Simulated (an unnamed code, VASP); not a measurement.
**Two plane-wave programs on Tl**

File INCAR:

```
PREC = Accurate
ENCUT = 520
EDIFF = 1E-6
ISMEAR = 0
SIGMA = 0.15
LREAL = F
LASPH = T
NELM = 80
ALGO = Fast
ISIF = 2
LWAVE = F
LCHARG = F
GGA = PE
NBANDS = 20
```

The input KPOINTS:

```
regular mesh
0
Gamma
  18 18 10
```

POSCAR

```
Tl
1.0
    3.4559983565      0.0000000000      0.0000000000
   -1.7279991783      2.9929823722      0.0000000000
    0.0000000000      0.0000000000      5.3868750000
Tl
2
Direct
    0.3333333333      0.6666666667      0.2500000000
    0.6666666667      0.3333333333      0.7500000000
```

Input for the unnamed code:

```yaml
crystal:
  lattice:
    - [3.4559983565, 0.0, 0.0]
    - [-1.7279991783, 2.9929823722, 0.0]
    - [0.0, 0.0, 5.386875]
  atoms:
    - { symbol: Tl, position: [0.3333333333, 0.6666666667, 0.25] }
    - { symbol: Tl, position: [0.6666666667, 0.3333333333, 0.75] }
basis:
  ecutwfc: 420
kpoints:
  mp_grid: { grid: [18, 18, 10] }
hamiltonian:
  xc: pbe
scf:
  occupations: { method: gaussian, width: 0.15 }
output:
  forces: true
  stress: true
  eigenvalues: true
  write_density: true
  write_potential: true
  elf: true
  volumetric_format: npy
```

Change from the starting cell: strain +0.000 along x and y, -0.025 along z, atoms carried along.

Alike in both runs: task single point; functional PBE; k mesh 18 × 18 × 10; occupations gaussian, width 0.15 eV; no spin polarisation.

|  | VASP | unnamed code |
| --- | --- | --- |
| version | VASP 6.6.1 | unnamed code |
| potentials or method | VASP PAW PBE potentials, release 64 (Tl_d) | scalar-relativistic, plane waves, PAW |
| plane-wave cutoff (eV) | 520 | 420 |
| valence electrons in the cell | 26 | 26 |

|  | VASP | unnamed code | unnamed code less VASP |
| --- | --- | --- | --- |
| gap on the k mesh at the Fermi level (eV) | none | none | - |
| pressure (GPa) | 4.4 | 4.5 | +0.06 |
| traceless stress, the component that is largest in VASP (GPa) | 0.74 | 0.74 | +0.005 |

A gap of «none» marks a metal or a gap that the smearing closes.

Neither program's run includes spin-orbit coupling.

Run times:

|  | unnamed code | VASP |
| --- | --- | --- |
| wall time | 16 s | not given |
| run on | 1 thread | 1 core |
| processor | Intel Xeon Platinum 8259CL (Skylake/Cascade Lake) | Intel Xeon 6975P-C (Granite Rapids) |
| launch command | `dft run input.yaml --threads 1 --pin off --max-ram 2560MiB --backend cpu --events-out ev --progress --plain --runs-dir out` | `mpirun -np 1 vasp_std > vasp.out` |

Each run was timed once on a host shared with other jobs, which can slow it. A run may also have computed things that aren't shown. The unnamed code was a development build. These times show the scale of the cost.
